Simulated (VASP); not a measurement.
A run of VASP 6.6.1:

Contents of INCAR:

```
SYSTEM = Ti3N
  PREC = Accurate
  ENCUT = 520
  EDIFF = 1E-6
  ISMEAR = 0
  SIGMA = 0.1
  LREAL = .False.
  LASPH = .True.
  NELM = 120
  ALGO = Normal
  ISIF = 2
  LWAVE = .False.
  LCHARG = .False.
  LDIPOL = .True.
  IDIPOL = 3
  DIPOL = 0.5 0.5 0.340
  GGA = PE
  NBANDS = 51
  GGA_COMPAT = .False.
  NELMDL = -8
```

KPOINTS

```
Automatic mesh
0
Gamma
  6 6 1
  0 0 0
```

The input POSCAR:

```
Ti3N
1.0
    4.6037402192      0.0000000000      0.0000000000
   -2.3018701096      3.9869559822      0.0000000000
    0.0000000000      0.0000000000     21.0968207719
Ti N
6 2
Direct
    0.6666666667      0.3333333333      0.1896020279
    0.3333333333      0.6666666667      0.2341459213
    0.0000000000      0.0000000000      0.2786898148
    0.6666666667      0.3333333333      0.3178259098
    0.3333333333      0.6666666667      0.3523863691
    0.0000000000      0.0000000000      0.4027536122
    0.2222222222      0.6666666667      0.4448801796
    0.2222222222      0.6666666667      0.5001109190
```

Potentials or basis: VASP PAW PBE potentials, release 64 (Ti_sv, N).

The run is started by

```sh
$ cat potpaw_PBE.64/Ti_sv/POTCAR potpaw_PBE.64/N/POTCAR > POTCAR
$ mpirun -np 1 vasp_std > vasp.out
```

Hardware: 1 thread of Oxide Virtual Turin-like Processor, on a shared host.

Q: How long does it take, and how much memory?

A: It took 25 min on 1 thread of Oxide Virtual Turin-like Processor, on a shared host, peak memory 0.63 GiB. Counts: scf iterations 35, k points 20.
